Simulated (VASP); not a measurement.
# Co (Pm-3m) in VASP: relaxation of cell and atoms with BLYP

Aim: the relaxation of cell and atoms of Co with BLYP.

Everything below comes from runs of VASP 6.6.1. Logs are shortened: lines on timing, memory, paths and dates and some standing lists are left out, and cuts for length are marked.

**1. The cell of the first run**

Symmetry: Pm-3m, No. 221, cubic system. The conventional cell has a = 2.287 Å, b = 2.287 Å, c = 2.287 Å, α = 90.00°, β = 90.00°, γ = 90.00°. Within 3.0 Å of Co (site symmetry m-3m) lie 6 Co at 2.29 Å.

This isn't the form of Co at room conditions, which is hcp.

**2. Relaxation of cell and atoms, BLYP, collinear spin, ferromagnetic start**

INCAR

```
  PREC = Accurate
  ENCUT = 690
  EDIFF = 1E-7
  ISMEAR = -1
  SIGMA = 0.05
  LREAL = False
  LASPH = True
  NELM = 200
  ALGO = Normal
  ISIF = 3
  LWAVE = False
  LCHARG = False
  ISPIN = 2
  MAGMOM = 1.7
  LORBIT = 11
  LMAXMIX = 4
  GGA = B5
  ALDAX = 1.0
  AGGAX = 1.0
  AGGAC = 1.0
  ALDAC = 0.0
  IBRION = 2
  NSW = 80
  EDIFFG = -0.01
  GGA_COMPAT = False
  NELMIN = 4
```

KPOINTS

```
regular mesh
0
Gamma
  14 14 14
```

POSCAR

```
Co
1.0
    2.2868488050      0.0000000000      0.0000000000
    0.0000000000      2.2868488050      0.0000000000
    0.0000000000      0.0000000000      2.2868488050
Co
1
Direct
    0.0000000000      0.0000000000      0.0000000000
```

Potentials or basis: VASP PAW PBE potentials, release 64 (Co_sv).

On the command line:

```sh
$ cat potpaw_PBE.64/Co_sv/POTCAR > POTCAR
$ mpirun -np 1 vasp_std > vasp.out
```

OUTCAR:

```text
PREC = Accurate
   ENCUT = 690
   EDIFF = 1E-7
   ISMEAR = -1
   LREAL = False
   LASPH = True
   NELM = 200
   ISIF = 3
   ISPIN = 2
   LORBIT = 11
   GGA = B5
   IBRION = 2
   NSW = 80
   EDIFFG = -0.01
   NELMIN = 4

 ion  position               nearest neighbor table
   1  0.000  0.000  0.000-

  LATTYP: Found a simple cubic cell.
 ALAT       =     2.2868488050

  Lattice vectors:

 A1 = (   2.2868488050,   0.0000000000,   0.0000000000)
 A2 = (   0.0000000000,   2.2868488050,   0.0000000000)
 A3 = (   0.0000000000,   0.0000000000,   2.2868488050)

Analysis of symmetry for initial positions (statically):
=====================================================================
 Subroutine PRICEL returns:
 Original cell was already a primitive cell.

 Routine SETGRP: Setting up the symmetry group for a
 simple cubic supercell.

 Subroutine GETGRP returns: Found 48 space group operations
 (whereof 48 operations were pure point group operations)
 out of a pool of 48 trial point group operations.

The static configuration has the point symmetry O_h .

Analysis of symmetry for dynamics (positions and initial velocities):
=====================================================================
 Subroutine PRICEL returns:
 Original cell was already a primitive cell.

 Routine SETGRP: Setting up the symmetry group for a
 simple cubic supercell.

 Subroutine GETGRP returns: Found 48 space group operations
 (whereof 48 operations were pure point group operations)
 out of a pool of 48 trial point group operations.

The dynamic configuration has the point symmetry O_h .

Analysis of structural, dynamic, and magnetic symmetry:
=====================================================================
 Subroutine PRICEL returns:
 Original cell was already a primitive cell.

 Routine SETGRP: Setting up the symmetry group for a
 simple cubic supercell.

 Subroutine GETGRP returns: Found 48 space group operations
 (whereof 48 operations were pure point group operations)
 out of a pool of 48 trial point group operations.

The overall configuration has the point symmetry O_h .

 Subroutine INISYM returns: Found 48 space group operations
 (whereof 48 operations are pure point group operations),
 and found     1 'primitive' translations

----------------------------------------------------------------------------------------

                                     Primitive cell

  volume of cell :      11.9595

  direct lattice vectors                    reciprocal lattice vectors
     2.286848805  0.000000000  0.000000000     0.437282954  0.000000000  0.000000000
     0.000000000  2.286848805  0.000000000     0.000000000  0.437282954  0.000000000
     0.000000000  0.000000000  2.286848805     0.000000000  0.000000000  0.437282954

  length of vectors
     2.286848805  2.286848805  2.286848805     0.437282954  0.437282954  0.437282954

  position of ions in fractional coordinates (direct lattice)
     0.000000000  0.000000000  0.000000000

  ion indices of the primitive-cell ions
   primitive index   ion index
                 1           1

----------------------------------------------------------------------------------------

 KPOINTS: regular mesh

Automatic generation of k-mesh.
 Grid dimensions read from file:
 generate k-points for:   14   14   14

 Generating k-lattice:

  Cartesian coordinates                     Fractional coordinates (reciprocal lattice)
     0.031234497  0.000000000  0.000000000     0.071428571  0.000000000  0.000000000
     0.000000000  0.031234497  0.000000000     0.000000000  0.071428571  0.000000000
     0.000000000  0.000000000  0.031234497     0.000000000  0.000000000  0.071428571

  Length of vectors
     0.031234497  0.031234497  0.031234497

  Shift w.r.t. Gamma in fractional coordinates (k-lattice)
     0.000000000  0.000000000  0.000000000

 Subroutine IBZKPT returns following result:
 ===========================================

 Found    120 irreducible k-points:

 Following reciprocal coordinates:
            Coordinates               Weight
  0.000000  0.000000  0.000000      1.000000
  0.071429  0.000000  0.000000      6.000000
  0.142857  0.000000  0.000000      6.000000
  0.214286  0.000000  0.000000      6.000000
  0.285714  0.000000  0.000000      6.000000
  0.357143  0.000000  0.000000      6.000000
[... 16 lines left out ...]
  0.285714  0.214286  0.000000     24.000000
  0.357143  0.214286  0.000000     24.000000
 [... further k-points ...]
   k-points           NKPTS =    120   k-points in BZ     NKDIM =    120   number of bands    NBANDS=     13
   number of dos      NEDOS =    301   number of ions     NIONS =      1
   total plane-waves  NPLWV =   8000
   dimension x,y,z NGX =    20 NGY =   20 NGZ =   20
   dimension x,y,z NGXF=    40 NGYF=   40 NGZF=   40
   ions per type =               1
   NGX,Y,Z   is equivalent  to a cutoff of  14.54, 14.54, 14.54 a.u.
   NGXF,Y,Z  is equivalent  to a cutoff of  29.08, 29.08, 29.08 a.u.
 SYSTEM =  unknown system
   PREC   = accura    normal or accurate (medium, high low for compatibility)
   ISTART =      0    job   : 0-new  1-cont  2-samecut
   ICHARG =      2    charge: 1-file 2-atom 10-const
   ISPIN  =      2    spin polarized calculation?
   LNONCOLLINEAR =      F non collinear calculations
   LSORBIT =      F    spin-orbit coupling
   LASPH  =      T    aspherical Exc in radial PAW
   ENCUT  =  690.0 eV  50.71 Ry    7.12 a.u.   4.90  4.90  4.90*2*pi/ulx,y,z
   NELM   =    200;   NELMIN=  4; NELMDL= -5     # of ELM steps
   EDIFF  = 0.1E-06   stopping-criterion for ELM
   LREAL  =      F    real-space projection
   EDIFFG = -.1E-01   stopping-criterion for IOM
   NSW    =     80    number of steps for IOM
   IBRION =      2    ionic relax: 0-MD 1-quasi-New 2-CG
   NFREE  =      1    steps in history (QN), initial steepest desc. (CG)
   ISIF   =      3    stress and relaxation
   ISYM   =      2    0-nonsym 1-usesym 2-fastsym
   POTIM  = 0.5000    time-step for ionic-motion
   TEBEG  =    0.0;   TEEND  =   0.0 temperature during run
   PSTRESS=    0.0 pullay stress
   NELECT =      17.0000    total number of electrons
   NUPDOWN=      -1.0000    fix difference up-down
   EMIN   =  10.00;   EMAX   =-10.00  energy-range for DOS
   EFERMI =   0.00;   METHOD = LEGACY
   ISMEAR =    -1;   SIGMA  =   0.05  broadening in eV -4-tet -1-fermi 0-gaus
   EFERMI_NEDOS =   21; number of points for ismear=-14 and -15
   IALGO  =     38    algorithm
   IMIX   =      4    mixing-type and parameters
     AMIX     =   0.40;   BMIX     =  1.00
     AMIX_MAG =   1.60;   BMIX_MAG =  1.00
  volume/ion in A,a.u.               =      11.96        80.71
  Fermi-wavevector in a.u.,A,eV,Ry     =   1.840717  3.478451 46.099790  3.388239
  Thomas-Fermi vector in A             =   2.892993
   LORBIT       =     11    0 simple, 1 ext, 2 COOP (PROOUT), +10 PAW based schemes
   GGA     = B5    functional components
   LHFCALC =     F    Hartree Fock is set to
   AEXX    =    0.0000 exact exchange contribution
   IVDW    =     0    specifies the selected vdW correction
   LEPSILON=     F    determine dielectric tensor
   LRPA    =     F    only Hartree local field effects (RPA)
 conjugate gradient relaxation of ions
 spin polarized calculation
  energy-cutoff  :      690.00
  volume of cell :       11.96
 maximum number of plane-waves:       508
 NGX is ok and might be reduce to    20

--------------------------------------- Ionic step        1  -------------------------------------------

 number of electron      17.0000031 magnetization       1.5944416

 Free energy of the ion-electron system (eV)
  ---------------------------------------------------
  ext. energy  EPLUGINS =         0.00000000
  ---------------------------------------------------
  free energy    TOTEN  =        -5.44738750 eV

  energy without entropy =       -5.43350919  energy(sigma->0) =       -5.44044834

 E-fermi :  11.2159     XC(G=0): -12.5946

 val. band max:       11.2084698189   @ k =   0.2857   0.2143   0.2143
 cond. band min:      11.2219032179   @ k =   0.4286   0.4286   0.2143
 fundamental gap:      0.0134333990
 Fermi energy:        11.2158856860

 spin component 1

 k-point     1 :       0.0000    0.0000    0.0000
  band No.  band energies     occupation
      1     -84.4775      1.00000
      2     -47.7581      1.00000
      3     -47.7581      1.00000
      4     -47.7581      1.00000
      5       2.8188      1.00000
      6       6.8003      1.00000
      7       6.8003      1.00000
      8      10.3939      1.00000
      9      10.3939      1.00000
     10      10.3939      1.00000
     11      30.9762      0.00000
     12      30.9762      0.00000
     13      30.9762      0.00000

 k-point     2 :       0.0714    0.0000    0.0000
  band No.  band energies     occupation
      1     -84.4749      1.00000
      2     -47.7786      1.00000
      3     -47.7567      1.00000
      4     -47.7567      1.00000
      5       2.9774      1.00000
      6       6.8242      1.00000
      7       6.8838      1.00000
      8      10.3261      1.00000
      9      10.3261      1.00000
     10      10.3993      1.00000
     11      29.1512      0.00000
     12      31.1927      0.00000
     13      31.1927      0.00000
[... 788 lines left out ...]
 VOLUME and BASIS-vectors are now :
 -----------------------------------------------------------------------------
  energy-cutoff  :      690.00
  volume of cell :       14.08
      direct lattice vectors                 reciprocal lattice vectors
     2.414960593 -0.000000000 -0.000000000     0.414085432 -0.000000000 -0.000000000
     0.000000000  2.414960593 -0.000000000     0.000000000  0.414085432 -0.000000000
     0.000000000  0.000000000  2.414960593     0.000000000  0.000000000  0.414085432

 POSITION                                       TOTAL-FORCE (eV/Angst)
 -----------------------------------------------------------------------------------
      0.00000      0.00000      0.00000        -0.000000     -0.000000      0.000000
 -----------------------------------------------------------------------------------
    total drift:                               -0.000000      0.000000      0.000000

  FREE ENERGIE OF THE ION-ELECTRON SYSTEM (eV)
  ---------------------------------------------------
  free  energy   TOTEN  =        -5.4906963147 eV

  energy  without entropy=       -5.4766917186  energy(sigma->0) =       -5.48369402

--------------------------------------- Ionic step        3  -------------------------------------------

 number of electron      16.9999972 magnetization       1.8744609

 Free energy of the ion-electron system (eV)
  ---------------------------------------------------
  ext. energy  EPLUGINS =         0.00000000
  ---------------------------------------------------
  free energy    TOTEN  =        -5.51021492 eV

  energy without entropy =       -5.49629344  energy(sigma->0) =       -5.50325418

 E-fermi :   9.7609     XC(G=0): -11.9811

 val. band max:        9.7580354586   @ k =   0.3571   0.2857   0.0714
 cond. band min:       9.7680969793   @ k =   0.2857   0.2143   0.0714
 fundamental gap:      0.0100615207
 Fermi energy:         9.7608689891

 spin component 1

 k-point     1 :       0.0000    0.0000    0.0000
  band No.  band energies     occupation
      1     -86.0532      1.00000
      2     -49.3942      1.00000
      3     -49.3942      1.00000
      4     -49.3942      1.00000
      5       1.8802      1.00000
      6       5.5888      1.00000
      7       5.5888      1.00000
      8       8.6028      1.00000
      9       8.6028      1.00000
     10       8.6028      1.00000
     11      28.1315      0.00000
     12      28.1315      0.00000
     13      28.1315      0.00000

 k-point     2 :       0.0714    0.0000    0.0000
  band No.  band energies     occupation
      1     -86.0516      1.00000
      2     -49.4087      1.00000
      3     -49.3935      1.00000
      4     -49.3935      1.00000
      5       2.0266      1.00000
      6       5.6089      1.00000
      7       5.6600      1.00000
      8       8.5464      1.00000
      9       8.5464      1.00000
     10       8.6072      1.00000
     11      26.3866      0.00000
     12      28.3281      0.00000
     13      28.3281      0.00000
[... 753 lines left out ...]
 VOLUME and BASIS-vectors are now :
 -----------------------------------------------------------------------------
  energy-cutoff  :      690.00
  volume of cell :       13.30
      direct lattice vectors                 reciprocal lattice vectors
     2.369226751 -0.000000000 -0.000000000     0.422078638 -0.000000000 -0.000000000
     0.000000000  2.369226751 -0.000000000     0.000000000  0.422078638 -0.000000000
     0.000000000  0.000000000  2.369226751     0.000000000  0.000000000  0.422078638

 POSITION                                       TOTAL-FORCE (eV/Angst)
 -----------------------------------------------------------------------------------
      0.00000      0.00000      0.00000         0.000000      0.000000      0.000000
 -----------------------------------------------------------------------------------
    total drift:                                0.000000      0.000000      0.000000

  FREE ENERGIE OF THE ION-ELECTRON SYSTEM (eV)
  ---------------------------------------------------
  free  energy   TOTEN  =        -5.5102149168 eV

  energy  without entropy=       -5.4962934378  energy(sigma->0) =       -5.50325418

 reached required accuracy - stopping structural energy minimisation

 total charge

# of ion       s       p       d       tot
------------------------------------------
    1        2.253   6.075   6.760  15.088

 magnetization (x)

# of ion       s       p       d       tot
------------------------------------------
    1        0.006   0.001   1.857   1.865
```

It took 86 s on 1 thread of Intel Xeon Platinum 8488C (Sapphire Rapids), shared host; peak memory 0.16 GiB.

What came out:

```
Free energy                                           : -5.5102 eV
Relaxed volume                                        : 13.30 Å³/atom
Relaxed cell                                          : a = 2.369 Å, b = 2.369 Å, c = 2.369 Å, α = 90.00°, β = 90.00°, γ = 90.00°
Space group after relaxing (to 0.1 Å)                 : Pm-3m (No. 221)
Energy gained by relaxing                             : 62.8 meV/atom
Ionic steps                                           : 3
Pressure after relaxing                               : -0.1 GPa
Net moment                                            : 1.87 μB per cell
Site moments                                          : Co +1.86 μB
Valence electrons inside the program's atomic spheres : Co 15.09
```

Step by step:
```csv
step,energy change (eV),largest force (eV/Å),pressure (GPa),volume (Å³)
1,0.0000,0.0000,15.56,11.96
2,-0.0433,0.0000,-7.53,14.08
3,-0.0628,0.0000,-0.07,13.30
```

Final structure:
```yaml
crystal:
  lattice:
    - [2.36923, 0.00000, 0.00000]
    - [0.00000, 2.36923, 0.00000]
    - [0.00000, 0.00000, 2.36923]
  atoms:
    - { symbol: Co, position: [0.00000, 0.00000, 0.00000] }
```

Levels at points of the mesh, in eV from the Fermi level:
Spin up:
```tsv
k point	band 6	band 7	band 8	band 9	band 10	band 11	band 12	band 13
(0.00, 0.00, 0.00)	-4.17	-4.17	-1.16	-1.16	-1.16	18.37	18.37	18.37
(0.50, 0.00, 0.00)	-3.75	-2.20	-2.20	-1.07	-1.06	3.25	23.22	25.26
(0.50, 0.50, 0.00)	-3.37	-1.99	-1.99	-0.09	4.83	4.83	10.68	10.95
(0.50, 0.50, 0.50)	-4.03	-4.03	-0.04	-0.04	11.07	11.07	11.07	13.45
```
Spin down:
| k point | band 3 | band 4 | band 5 | band 6 | band 7 | band 8 | band 9 | band 10 | band 11 | band 12 |
| --- | --- | --- | --- | --- | --- | --- | --- | --- | --- | --- |
| (0.00, 0.00, 0.00) | -56.97 | -56.97 | -7.72 | -2.89 | -2.89 | 1.14 | 1.14 | 1.14 | 18.73 | 18.73 |
| (0.50, 0.00, 0.00) | -56.94 | -56.94 | -3.50 | -2.40 | -0.98 | -0.07 | -0.07 | 1.24 | 4.41 | 23.08 |
| (0.50, 0.50, 0.00) | -57.24 | -56.92 | -3.38 | -2.09 | 0.18 | 0.18 | 1.60 | 5.02 | 5.02 | 11.52 |
| (0.50, 0.50, 0.50) | -57.20 | -57.20 | -2.29 | -2.29 | -2.29 | 1.66 | 1.66 | 11.43 | 11.43 | 11.43 |

Caveat: the PAW data sets were made with another functional, which shifts forces and pressure a little.
